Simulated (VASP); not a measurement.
Runs of VASP 6.6.1 on ZnAg. The structure is that of space group Pm-3m (No. 221), or close to it. The cells are those of the table. 

```tsv
cell	further INCAR settings	gap on the mesh (eV)	pressure (GPa)
a = 3.156, b = 3.124 Å, 2 atoms	ALGO = Fast; EDIFF = 1e-07; NBANDS = 18	none	(b)
a = 3.156, b = 3.061 Å, 2 atoms	ALGO = Fast; EDIFF = 1e-06; NBANDS = 18	none	-0.2
a = 3.156, b = 3.093 Å, 2 atoms	ALGO = Fast; EDIFF = 1e-07; NBANDS = 18	none	(a)
a = 3.156, b = 3.219 Å, 2 atoms	ALGO = Fast; EDIFF = 1e-06; NBANDS = 18	none	-6.1
a = 3.156, b = 3.030 Å, 2 atoms	ALGO = Fast; EDIFF = 1e-06; NBANDS = 18	none	1.0
```

Alike in all rows: task single point; level PBEsol; potentials or basis VASP PAW PBE potentials, release 64 (Zn, Ag); no spin polarisation; k mesh 16 × 16 × 16; cutoff (eV) 520; smearing gaussian 0.15 eV.

Question: Estimate the missing entries.

Answer: (a) -1.7; (b) -2.7.

Caveats: the PAW data sets were made with another functional, which shifts forces and pressure a little; the cell stands under tension (at least some runs).

A k mesh can miss the band edges, and the runs leave out spin-orbit coupling on Ag.

A gap of «none» marks levels without a gap at the run's occupations.

Time and hardware: 5 timed runs behind this (PBEsol single point; inputs of 2 atoms) needed 74 s to 1.8 min of wall time each (median 1.8 min), on one MPI rank of Intel Xeon Platinum 8488C (Sapphire Rapids). Launch command: `mpirun -np 1 vasp_std > vasp.out`. The hosts were shared, so the times are rough.
